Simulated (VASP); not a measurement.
# LaH3O3 (P6_3/m) in VASP: single point with r2SCAN

Aim: the single point of LaH3O3 with r2SCAN.

Everything below comes from runs of VASP 6.6.1. Logs are shortened: lines on timing, memory, paths and dates and some standing lists are left out, and cuts for length are marked.

### Step 1. The cell of the first run

Symmetry: P6_3/m, No. 176, hexagonal system. Conventional cell: a = 6.552 Å, b = 6.552 Å, c = 3.841 Å, α = 90.00°, β = 90.00°, γ = 120.00°. La (site symmetry -6) has 9 O at 2.55 to 2.59 Å and 12 H at 2.93 to 3.33 Å within 3.4 Å. Within 1.3 Å of H (site symmetry m) lie 1 O at 0.96 Å. Within 1.3 Å of O (site symmetry m) lie 1 H at 0.96 Å.

### Step 2. Single point, r2SCAN

POSCAR

```
LaH3O3
1.0
    6.5520865658      0.0000000000      0.0000000000
   -3.2760432829      5.6742734137      0.0000000000
    0.0000000000      0.0000000000      3.8408825570
La H O
2 6 6
Direct
    0.3333333333      0.6666666667      0.2500000000
    0.6666666667      0.3333333333      0.7500000000
    0.2761808308      0.1439602241      0.2500000000
    0.1322206067      0.2761808308      0.7500000000
    0.8560397759      0.1322206067      0.2500000000
    0.7238191692      0.8560397759      0.7500000000
    0.8677793933      0.7238191692      0.2500000000
    0.1439602241      0.8677793933      0.7500000000
    0.3913656307      0.3094371901      0.2500000000
    0.0819284407      0.3913656307      0.7500000000
    0.6905628099      0.0819284407      0.2500000000
    0.6086343693      0.6905628099      0.7500000000
    0.9180715593      0.6086343693      0.2500000000
    0.3094371901      0.9180715593      0.7500000000
```

INCAR.step1

```
ALGO     = Normal         # electronic algorithm
EDIFF    = 1E-4           # SCF threshold, eV
ENCUT    = 520            # plane-wave cutoff, eV
GGA      = PE             # functional
ISMEAR   = 0              # smearing method
LASPH    = True           # aspherical terms in the spheres
LCHARG   = False          # write CHGCAR
LREAL    = False          # projectors in reciprocal space
LWAVE    = True           # write WAVECAR
NBANDS   = 45             # bands
NELM     = 80             # most SCF steps
PREC     = Accurate       # precision mode
SIGMA    = 0.02           # smearing width, eV
```

INCAR.step2

```
ALGO     = Normal         # electronic algorithm
EDIFF    = 1E-7           # SCF threshold, eV
ENCUT    = 520            # plane-wave cutoff, eV
ISIF     = 2              # what is computed and relaxed
ISMEAR   = 0              # smearing method
ISTART   = 1            
LASPH    = True           # aspherical terms in the spheres
LCHARG   = False          # write CHGCAR
LMIXTAU  = True         
LREAL    = False          # projectors in reciprocal space
LWAVE    = False          # write WAVECAR
METAGGA  = R2SCAN         # meta-GGA
NBANDS   = 45             # bands
NELM     = 80             # most SCF steps
PREC     = Accurate       # precision mode
SIGMA    = 0.02           # smearing width, eV
```

KPOINTS

```
k-points
0
Gamma
  6 6 6
```

Potentials or basis: VASP PAW PBE potentials, release 64 (La, H, O).

Launch:

```console
> cat potpaw_PBE.64/La/POTCAR potpaw_PBE.64/H/POTCAR potpaw_PBE.64/O/POTCAR > POTCAR
> cp INCAR.step1 INCAR
> mpirun -np 1 vasp_std > vasp.out
> cp INCAR.step2 INCAR
> mpirun -np 1 vasp_std > vasp.out
```

OUTCAR:

```text
EDIFF = 1E-7
   ENCUT = 520
   ISIF = 2
   ISMEAR = 0
   ISTART = 1
   LASPH = True
   LREAL = False
   METAGGA = R2SCAN
   NELM = 80
   PREC = Accurate

 ion  position               nearest neighbor table
   1  0.333  0.667  0.250-  11 2.55   9 2.55  13 2.55  14 2.59  14 2.59  10 2.59  10 2.59  12 2.59
                            12 2.59
   2  0.667  0.333  0.750-  14 2.55  12 2.55  10 2.55  11 2.59  11 2.59  13 2.59  13 2.59   9 2.59
                             9 2.59
   3  0.276  0.144  0.250-   9 0.96
   4  0.132  0.276  0.750-  10 0.96
   5  0.856  0.132  0.250-  11 0.96
   6  0.724  0.856  0.750-  12 0.96
   7  0.868  0.724  0.250-  13 0.96
   8  0.144  0.868  0.750-  14 0.96
   9  0.391  0.309  0.250-   3 0.96   1 2.55   2 2.59   2 2.59
  10  0.082  0.391  0.750-   4 0.96   2 2.55   1 2.59   1 2.59
  11  0.691  0.082  0.250-   5 0.96   1 2.55   2 2.59   2 2.59
  12  0.609  0.691  0.750-   6 0.96   2 2.55   1 2.59   1 2.59
  13  0.918  0.609  0.250-   7 0.96   1 2.55   2 2.59   2 2.59
  14  0.309  0.918  0.750-   8 0.96   2 2.55   1 2.59   1 2.59

  LATTYP: Found a hexagonal cell.
 ALAT       =     6.5520865658
 C/A-ratio  =     0.5862075414

  Lattice vectors:

 A1 = (   6.5520865658,   0.0000000000,   0.0000000000)
 A2 = (  -3.2760432829,   5.6742734137,   0.0000000000)
 A3 = (   0.0000000000,   0.0000000000,   3.8408825570)

Analysis of symmetry for initial positions (statically):
=====================================================================
 Subroutine PRICEL returns:
 Original cell was already a primitive cell.

 Routine SETGRP: Setting up the symmetry group for a
 hexagonal supercell.

 Subroutine GETGRP returns: Found 12 space group operations
 (whereof  6 operations were pure point group operations)
 out of a pool of 24 trial point group operations.

The static configuration has the point symmetry S_6 .
 The point group associated with its full space group is C_6h.

Analysis of symmetry for dynamics (positions and initial velocities):
=====================================================================
 Subroutine PRICEL returns:
 Original cell was already a primitive cell.

 Routine SETGRP: Setting up the symmetry group for a
 hexagonal supercell.

 Subroutine GETGRP returns: Found 12 space group operations
 (whereof  6 operations were pure point group operations)
 out of a pool of 24 trial point group operations.

The dynamic configuration has the point symmetry S_6 .
 The point group associated with its full space group is C_6h.

 Subroutine INISYM returns: Found 12 space group operations
 (whereof  6 operations are pure point group operations),
 and found     1 'primitive' translations

----------------------------------------------------------------------------------------

                                     Primitive cell

  volume of cell :     142.7976

  direct lattice vectors                    reciprocal lattice vectors
     6.552086566  0.000000000  0.000000000     0.152623136  0.088117009  0.000000000
    -3.276043283  5.674273414  0.000000000     0.000000000  0.176234017  0.000000000
     0.000000000  0.000000000  3.840882557     0.000000000  0.000000000  0.260356828

  length of vectors
     6.552086566  6.552086566  3.840882557     0.176234017  0.176234017  0.260356828

  position of ions in fractional coordinates (direct lattice)
     0.333333333  0.666666667  0.250000000
     0.666666667  0.333333333  0.750000000
     0.276180831  0.143960224  0.250000000
     0.132220607  0.276180831  0.750000000
     0.856039776  0.132220607  0.250000000
     0.723819169  0.856039776  0.750000000
     0.867779393  0.723819169  0.250000000
     0.143960224  0.867779393  0.750000000
     0.391365631  0.309437190  0.250000000
     0.081928441  0.391365631  0.750000000
     0.690562810  0.081928441  0.250000000
     0.608634369  0.690562810  0.750000000
     0.918071559  0.608634369  0.250000000
     0.309437190  0.918071559  0.750000000

  ion indices of the primitive-cell ions
   primitive index   ion index
                 1           1
                 2           2
                 3           3
                 4           4
                 5           5
                 6           6
                 7           7
                 8           8
                 9           9
                10          10
                11          11
                12          12
                13          13
                14          14

----------------------------------------------------------------------------------------

 KPOINTS: k-points

Automatic generation of k-mesh.
 Grid dimensions read from file:
 generate k-points for:    6    6    6

 Generating k-lattice:

  Cartesian coordinates                     Fractional coordinates (reciprocal lattice)
     0.025437189  0.014686168  0.000000000     0.166666667  0.000000000  0.000000000
     0.000000000  0.029372336  0.000000000     0.000000000  0.166666667  0.000000000
     0.000000000  0.000000000  0.043392805     0.000000000  0.000000000  0.166666667

  Length of vectors
     0.029372336  0.029372336  0.043392805

  Shift w.r.t. Gamma in fractional coordinates (k-lattice)
     0.000000000  0.000000000  0.000000000

 Subroutine IBZKPT returns following result:
 ===========================================

 Found     32 irreducible k-points:

 Following reciprocal coordinates:
            Coordinates               Weight
  0.000000  0.000000  0.000000      1.000000
  0.166667  0.000000  0.000000      6.000000
  0.333333  0.000000  0.000000      6.000000
  0.500000  0.000000  0.000000      3.000000
  0.166667  0.166667  0.000000      6.000000
  0.333333  0.166667  0.000000      6.000000
[... 16 lines left out ...]
 -0.333333  0.500000 -0.333333     12.000000
  0.333333  0.333333  0.333333      4.000000
 [... further k-points ...]
   k-points           NKPTS =     32   k-points in BZ     NKDIM =     32   number of bands    NBANDS=     45
   number of dos      NEDOS =    301   number of ions     NIONS =     14
   total plane-waves  NPLWV =  75000
   dimension x,y,z NGX =    50 NGY =   50 NGZ =   30
   dimension x,y,z NGXF=   100 NGYF=  100 NGZF=   60
   ions per type =               2   6   6
   NGX,Y,Z   is equivalent  to a cutoff of  12.69, 12.69, 12.98 a.u.
   NGXF,Y,Z  is equivalent  to a cutoff of  25.37, 25.37, 25.97 a.u.
 SYSTEM =  unknown system
   PREC   = accura    normal or accurate (medium, high low for compatibility)
   ISTART =      1    job   : 0-new  1-cont  2-samecut
   ICHARG =      0    charge: 1-file 2-atom 10-const
   ISPIN  =      1    spin polarized calculation?
   LNONCOLLINEAR =      F non collinear calculations
   LSORBIT =      F    spin-orbit coupling
   LASPH  =      T    aspherical Exc in radial PAW
   ENCUT  =  520.0 eV  38.22 Ry    6.18 a.u.  12.18 12.18  7.14*2*pi/ulx,y,z
   NELM   =     80;   NELMIN=  2; NELMDL=  0     # of ELM steps
   EDIFF  = 0.1E-06   stopping-criterion for ELM
   LREAL  =      F    real-space projection
   EDIFFG = 0.1E-05   stopping-criterion for IOM
   NSW    =      0    number of steps for IOM
   IBRION =     -1    ionic relax: 0-MD 1-quasi-New 2-CG
   NFREE  =      0    steps in history (QN), initial steepest desc. (CG)
   ISIF   =      2    stress and relaxation
   ISYM   =      2    0-nonsym 1-usesym 2-fastsym
   POTIM  = 0.5000    time-step for ionic-motion
   TEBEG  =    0.0;   TEEND  =   0.0 temperature during run
   PSTRESS=    0.0 pullay stress
   NELECT =      64.0000    total number of electrons
   NUPDOWN=      -1.0000    fix difference up-down
   EMIN   =  10.00;   EMAX   =-10.00  energy-range for DOS
   EFERMI =   0.00;   METHOD = LEGACY
   ISMEAR =     0;   SIGMA  =   0.02  broadening in eV -4-tet -1-fermi 0-gaus
   EFERMI_NEDOS =   21; number of points for ismear=-14 and -15
   IALGO  =     38    algorithm
   IMIX   =      4    mixing-type and parameters
     AMIX     =   0.40;   BMIX     =  1.00
     AMIX_MAG =   1.60;   BMIX_MAG =  1.00
  volume/ion in A,a.u.               =      10.20        68.83
  Fermi-wavevector in a.u.,A,eV,Ry     =   1.252837  2.367518 21.355707  1.569600
  Thomas-Fermi vector in A             =   2.386718
   LORBIT       =      0    0 simple, 1 ext, 2 COOP (PROOUT), +10 PAW based schemes
   METAGGA = R2SCAN    functional components
   LHFCALC =     F    Hartree Fock is set to
   AEXX    =    0.0000 exact exchange contribution
   IVDW    =     0    specifies the selected vdW correction
   LEPSILON=     F    determine dielectric tensor
   LRPA    =     F    only Hartree local field effects (RPA)
 non-spin polarized calculation
 Gauss-broadening in eV      SIGMA  =   0.02
  energy-cutoff  :      520.00
  volume of cell :      142.80
 maximum number of plane-waves:      3878
 NGX is ok and might be reduce to    50

 number of electron      64.0000003 magnetization

 Free energy of the ion-electron system (eV)
  ---------------------------------------------------
  ext. energy  EPLUGINS =         0.00000000
  ---------------------------------------------------
  free energy    TOTEN  =      -145.38043772 eV

  energy without entropy =     -145.38043772  energy(sigma->0) =     -145.38043772

 E-fermi :   2.8059     XC(G=0): -10.2620

 val. band max:        2.6208201809   @ k =   0.0000   0.0000   0.0000
 cond. band min:       6.8487535517   @ k =   0.0000   0.0000   0.0000
 fundamental gap:      4.2279333708
 Fermi energy:         2.8059306433

 k-point     1 :       0.0000    0.0000    0.0000
  band No.  band energies     occupation
      1     -27.9866      2.00000
      2     -27.8901      2.00000
      3     -16.4156      2.00000
      4     -16.2801      2.00000
      5     -16.2801      2.00000
      6     -16.2206      2.00000
[... 36 lines left out ...]
     43       8.6463      0.00000
     44       8.7217      0.00000

 k-point     2 :       0.1667    0.0000    0.0000
  band No.  band energies     occupation
      1     -27.9809      2.00000
      2     -27.8958      2.00000
      3     -16.4930      2.00000
      4     -16.4051      2.00000
      5     -16.3475      2.00000
      6     -16.0822      2.00000
[... 1026 lines left out ...]
 k-point    24 :       0.3333    0.3333    0.3333
  band No.  band energies     occupation
      1     -27.8800      2.00000
      2     -27.8800      2.00000
      3     -16.5080      2.00000
      4     -16.5080      2.00000
      5     -16.4080      2.00000
      6     -15.9848      2.00000
[... 36 lines left out ...]
     43       8.6630      0.00000
     44       8.6926      0.00000

 [... further k-points ...]

 [bands above 44 left out]

------------------------ aborting loop because EDIFF is reached ----------------------------------------

  FORCE on cell =-STRESS in cart. coord.  units (eV):
  Direction    XX          YY          ZZ          XY          YZ          ZX
  --------------------------------------------------------------------------------------
  -------------------------------------------------------------------------------------
  Total        0.0964458      0.0964458     -0.4900037     -0.0000041      0.0000000      0.0000000
  in kB        1.0821140      1.0821140     -5.4978013     -0.0000466      0.0000000      0.0000000
  external PRESSURE =      -1.1111911 kB  Pullay stress =       0.0000000 kB

 VOLUME and BASIS-vectors are now :
 -----------------------------------------------------------------------------
  energy-cutoff  :      520.00
  volume of cell :      142.80
      direct lattice vectors                 reciprocal lattice vectors
     6.552086566  0.000000000  0.000000000     0.152623136  0.088117009  0.000000000
    -3.276043283  5.674273414  0.000000000     0.000000000  0.176234017  0.000000000
     0.000000000  0.000000000  3.840882557     0.000000000  0.000000000  0.260356828

 POSITION                                       TOTAL-FORCE (eV/Angst)
 -----------------------------------------------------------------------------------
     -0.00000      3.78285      0.96022        -0.000000     -0.000000      0.000000
      3.27604      1.89142      2.88066        -0.000000     -0.000000     -0.000000
      1.33794      0.81687      0.96022        -0.035016     -0.186507      0.000000
     -0.03846      1.56713      2.88066         0.144012     -0.123578     -0.000000
      5.17569      0.75026      0.96022         0.179028      0.062929      0.000000
      1.93810      4.85740      2.88066         0.035016      0.186507     -0.000000
      3.31450      4.10715      0.96022        -0.144012      0.123578      0.000000
     -1.89964      4.92402      2.88066        -0.179028     -0.062929      0.000000
      1.55053      1.75583      0.96022         0.032755      0.181348      0.000000
     -0.74533      2.22072      2.88066        -0.140675      0.119040      0.000000
      4.25623      0.46488      0.96022        -0.173429     -0.062308      0.000000
      1.72551      3.91844      2.88066        -0.032755     -0.181348     -0.000000
      4.02137      3.45356      0.96022         0.140675     -0.119040      0.000000
     -0.98018      5.20939      2.88066         0.173429      0.062308      0.000000
 -----------------------------------------------------------------------------------
    total drift:                               -0.000001      0.000000      0.000000

  FREE ENERGIE OF THE ION-ELECTRON SYSTEM (eV)
  ---------------------------------------------------
  free  energy   TOTEN  =      -145.3804377211 eV

  energy  without entropy=     -145.3804377211  energy(sigma->0) =     -145.38043772
```

It took 11 min on 1 thread of Intel Xeon 6975P-C (Granite Rapids), shared host; peak memory 0.4 GiB.

What came out:

- Free energy: -145.3804 eV
- Pressure: -0.1 GPa
- Largest force: 0.190 eV/Å
- Band gap on the k mesh: 4.23 eV

Forces on the atoms (eV/Å):
```
La   0.000  0.000  0.000
La   0.000  0.000  0.000
H   -0.035 -0.187  0.000
H    0.144 -0.124  0.000
H    0.179  0.063  0.000
H    0.035  0.187  0.000
H   -0.144  0.124  0.000
H   -0.179 -0.063  0.000
O    0.033  0.181  0.000
O   -0.141  0.119  0.000
O   -0.173 -0.062  0.000
O   -0.033 -0.181  0.000
O    0.141 -0.119  0.000
O    0.173  0.062  0.000
```

Caveat: the PAW data sets were made with another functional, which shifts forces and pressure a little; spin-orbit coupling is left out, which moves the levels of the heavy elements. A k mesh can miss the band edges.
